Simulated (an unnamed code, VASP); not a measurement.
# InGa3P2: VASP beside the unnamed code

```
In Ga P
1.0
     4.14082    0.00000    0.00000
    -2.07041    3.58606    0.00000
     0.00000    0.00000    7.86147
In Ga P
1 3 2
Direct
  0.00000 0.00000 0.00000
  0.33333 0.66667 0.50000
  0.66667 0.33333 0.50000
  0.00000 0.00000 0.50000
  0.00000 0.00000 0.72783
  0.00000 0.00000 0.27217
```

Alike in both runs: task relaxation of cell and atoms; functional PBE; k mesh 6 × 6 × 2; occupations gaussian, width 0.1 eV; no spin polarisation.

|  | VASP | unnamed code |
| --- | --- | --- |
| version | VASP 6.6.1 | unnamed code |
| potentials or method | VASP PAW PBE potentials, release 64 (In_d, Ga_d, P), cutoff 600 eV | scalar-relativistic, plane waves, PAW |
| valence electrons in the cell | 62 | 62 |

The unnamed code gave:

| Property | Result |
| --- | --- |
| gap on the k mesh at the Fermi level, each at its own relaxed structure (eV) | none |
| relaxed volume (Å³/atom) | 33.58 |
| relaxed cell length with the largest relative difference (Å) | 5.006 |

Question: Which values does VASP return?

Answer: gap on the k mesh at the Fermi level, each at its own relaxed structure (eV): none; relaxed volume (Å³/atom): 33.30; relaxed cell length with the largest relative difference (Å): 4.986.

A gap of «none» marks a metal or a gap that the smearing closes.

The k mesh is coarse, so the values compare programs but aren't converged. Noted on VASP's run: the volume moved by over 15 %.

Time and hardware:

|  | VASP | unnamed code |
| --- | --- | --- |
| wall time | not given | 67 s |
| run on | 1 core | 1 thread |
| processor | Intel Xeon 6975P-C (Granite Rapids) | Arm Neoverse V2 |
| launch command | `mpirun -np 1 vasp_std > vasp.out` | `dft run input.yaml --threads 1 --pin off --max-ram 2560MiB --backend cpu --events-out ev --progress --plain --runs-dir out` |

Each run was timed once on a shared host, so it is rough. The unnamed code's time covers its whole relaxation, of 11 steps. The unnamed code was a development build. These times show the scale of the cost.
